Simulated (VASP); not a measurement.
A run of VASP 6.6.1 is set up as follows.

File INCAR:

```
ALGO = Normal
EDIFF = 1E-7
EDIFFG = -0.002
ENCUT = 500
GGA = PS
GGA_COMPAT = F
IBRION = 2
ISIF = 3
ISMEAR = 0
LASPH = T
LCHARG = F
LREAL = F
LWAVE = F
NELM = 120
NELMIN = 4
NSW = 100
PREC = Accurate
PSTRESS = 500.0
SIGMA = 0.1
```

File KPOINTS:

```
k-points
0
Gamma
  18 18 18
```

Contents of POSCAR:

```
Hf
1.0
   -1.5880525858      1.5880525858      1.5880525858
    1.5880525858     -1.5880525858      1.5880525858
    1.5880525858      1.5880525858     -1.5880525858
Hf
1
Direct
    0.0000000000      0.0000000000      0.0000000000
```

Potentials or basis: VASP PAW PBE potentials, release 64 (Hf_pv).

Command:

```sh
$ cat potpaw_PBE.64/Hf_pv/POTCAR > POTCAR
$ mpirun -np 1 vasp_std > vasp.out
```

Question: What does it give for the band gap on the k mesh?

Answer: Zero (bands 5 and 6 overlap by 2.77 eV).

Question: Estimate the relaxed cell.

Answer: a = 2.741 Å, b = 2.741 Å, c = 2.741 Å, α = 109.47°, β = 109.47°, γ = 109.47°.

The path:
```csv
step,energy change (eV),largest force (eV/Å),pressure (GPa),volume (Å³)
1,0.0000,0.0000,47.27,16.02
2,0.2055,0.0000,58.31,15.39
3,0.0491,0.0000,49.96,15.86
4,0.0501,0.0000,50.02,15.85
```

Caveat: the cell is relaxed towards a set pressure, so the run minimises the enthalpy, not the energy; the PAW data sets were made with another functional, which shifts forces and pressure a little; spin-orbit coupling is left out, which moves the levels of the heavy elements.

The PBEsol cell relaxation behind this needed 47 s of wall time on one MPI rank of Intel Xeon (Emerald Rapids). The host was shared with other jobs.
